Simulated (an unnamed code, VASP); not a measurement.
One calculation of PbS, two programs

```
Pb S
1.0
     0.00000    2.86774    2.86774
     2.86774    0.00000    2.86774
     2.86774    2.86774    0.00000
Pb S
1 1
Direct
  0.00000 0.00000 0.00000
  0.50000 0.50000 0.50000
```

Change from the starting cell: hydrostatic strain -4.0%.

Alike in both runs: task single point; functional r2SCAN; k mesh 8 × 8 × 8; occupations fermi-dirac, width 0.02 eV; non-collinear spin, spin-orbit coupling.

|  | VASP | unnamed code |
| --- | --- | --- |
| version | VASP 6.6.1 | unnamed code |
| potentials or method | VASP PAW PBE potentials, release 64 (Pb_d, S) | plane waves, PAW |
| plane-wave cutoff (eV) | 520 | 500 |
| valence electrons in the cell | 20 | 20 |

|  | VASP | unnamed code | unnamed code less VASP |
| --- | --- | --- | --- |
| pressure (GPa) | 8.5 | 8.2 | -0.23 |

VASP's potentials were made for PBE, not for r2SCAN.

Cost of the runs:

- unnamed code: 14 s of wall time on 1 NVIDIA H100 GPU, with 2 threads of an AMD EPYC 7R13 (Zen 3).

Each time is that of a single run on a shared host, so it is rough. A run may also have computed things that aren't shown. The unnamed code was a development build.
